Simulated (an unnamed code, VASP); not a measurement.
**Ge2Sb2O in VASP and in the unnamed code**

```
Ge Sb O
1.0
    -2.22900    2.22900    5.17238
     2.22900   -2.22900    5.17238
     2.22900    2.22900   -5.17238
Ge Sb O
2 2 1
Direct
  0.75000 0.25000 0.50000
  0.25000 0.75000 0.50000
  0.61842 0.61842 0.00000
  0.38158 0.38158 0.00000
  0.00000 0.00000 0.00000
```

Change from the starting cell: species swapped into the EuGe2Au2 type (I4/mmm, No. 139).

Alike in both runs: task relaxation of cell and atoms; functional PBE; k mesh 6 × 6 × 6; occupations gaussian, width 0.1 eV; no spin polarisation.

```csv
,VASP,unnamed code
version,VASP 6.6.1,unnamed code
potentials or method,"VASP PAW PBE potentials, release 64 (Ge_d, Sb, O)","scalar-relativistic, plane waves, PAW"
plane-wave cutoff (eV),600,420
valence electrons in the cell,44,64
```

VASP gave:

```
gap on the k mesh at the Fermi level, each at its own relaxed structure (eV)  : none
relaxed volume (Å³/atom)                                                      : 20.34
relaxed length of the cell vector where the two differ most in proportion (Å) : 8.004
```

Problem. Which values does the unnamed code return?

Solution. gap on the k mesh at the Fermi level, each at its own relaxed structure (eV): none; relaxed volume (Å³/atom): 23.49; relaxed length of the cell vector where the two differ most in proportion (Å): 5.400.

A gap of «none» marks a metal or a gap that the smearing closes. One of these differences is far larger than is usual between the two programs; its cause wasn't traced. VASP's potentials hold 44 valence electrons a cell and the unnamed code's 64, so a difference there can come from the potentials and not from the codes.

Spin-orbit coupling is off throughout.

Cost of the runs:

- unnamed code: 139 s of wall time on 1 thread of an Intel Xeon Platinum 8259CL (Skylake/Cascade Lake), started by `dft run input.yaml --threads 1 --pin off --max-ram 2560MiB --backend cpu --events-out ev --progress --plain --runs-dir out`.

Each run was timed once on a shared host, so it is rough. The unnamed code's time covers its whole relaxation, of 20 steps. The unnamed code was a development build.
